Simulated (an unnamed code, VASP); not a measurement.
## Two plane-wave programs on LaBe

File INCAR:

```
SYSTEM = LaBe
PREC     = Accurate       ! precision mode
ENCUT    = 600            ! plane-wave cutoff, eV
EDIFF    = 1E-6           ! SCF threshold, eV
ISMEAR   = 0              ! smearing method
SIGMA    = 0.1            ! smearing width, eV
LREAL    = .False.        ! projectors in reciprocal space
LASPH    = .True.         ! aspherical terms in the spheres
NELM     = 100            ! most SCF steps
ALGO     = Normal         ! electronic algorithm
ISIF     = 3              ! what is computed and relaxed
LWAVE    = .False.        ! write WAVECAR
LCHARG   = .False.        ! write CHGCAR
GGA      = PE             ! functional
IBRION   = 2              ! ionic algorithm
NSW      = 90             ! ionic steps
EDIFFG   = -0.04          ! ionic threshold
```

The input KPOINTS:

```
Automatic mesh
0
Gamma
  6 6 6
  0 0 0
```

Contents of POSCAR:

```
LaBe
1.0
    3.3621856700      0.0000000000      0.0000000000
    0.0000000000      3.3621856700      0.0000000000
    0.0000000000      0.0000000000      3.3621856700
La Be
1 1
Direct
    0.0000000000      0.0000000000      0.0000000000
    0.5000000000      0.5000000000      0.5000000000
```

Input for the unnamed code:

```yaml
crystal:
  lattice:
    - [3.36218567, 0.0, 0.0]
    - [0.0, 3.36218567, 0.0]
    - [0.0, 0.0, 3.36218567]
  atoms:
    - { symbol: La, position: [0.0, 0.0, 0.0] }
    - { symbol: Be, position: [0.5, 0.5, 0.5] }
basis:
  ecutwfc: 420
kpoints:
  mp_grid: { grid: [6, 6, 6] }
hamiltonian:
  xc: pbe
scf:
  occupations: { method: gaussian, width: 0.1 }
  lower_state_search: "off"
output:
  forces: true
  stress: true
  eigenvalues: true
relax:
  adjacent_minimum: "off"
  f_tol: 0.04
  max_steps: 70
  cell: { stress_tol: 0.4 }
```

Change from the starting cell: species swapped into the DyRh type (Pm-3m, No. 221).

Alike in both runs: task relaxation of cell and atoms; functional PBE; k mesh 6 × 6 × 6; occupations gaussian, width 0.1 eV; no spin polarisation.

|  | VASP | unnamed code |
| --- | --- | --- |
| version | VASP 6.6.1 | unnamed code |
| potentials or method | VASP PAW PBE potentials, release 64 (La, Be), cutoff 600 eV | scalar-relativistic, plane waves, PAW |
| valence electrons in the cell | 13 | 13 |

```tsv
	VASP	unnamed code	unnamed code less VASP
gap on the k mesh at the Fermi level, each at its own relaxed structure (eV)	none	none	-
relaxed volume (Å³/atom)	23.19	23.17	-0.017
relaxed cell length with the largest relative difference (Å)	3.593	3.592	-0.0009
```

A gap of «none» marks a metal or a gap that the smearing closes.

Neither program's run includes spin-orbit coupling. Noted on VASP's run: the volume moved by over 15 %.

Cost of the runs:

- unnamed code: 3.6 s of wall time on 1 thread of an Arm Neoverse V2, started by `dft run input.yaml --threads 1 --pin off --max-ram 2560MiB --backend cpu --events-out ev --progress --plain --runs-dir out`.

Each time is that of a single run on a shared host, so it is rough. The unnamed code's time covers its whole relaxation, of 5 steps. The unnamed code was a development build.
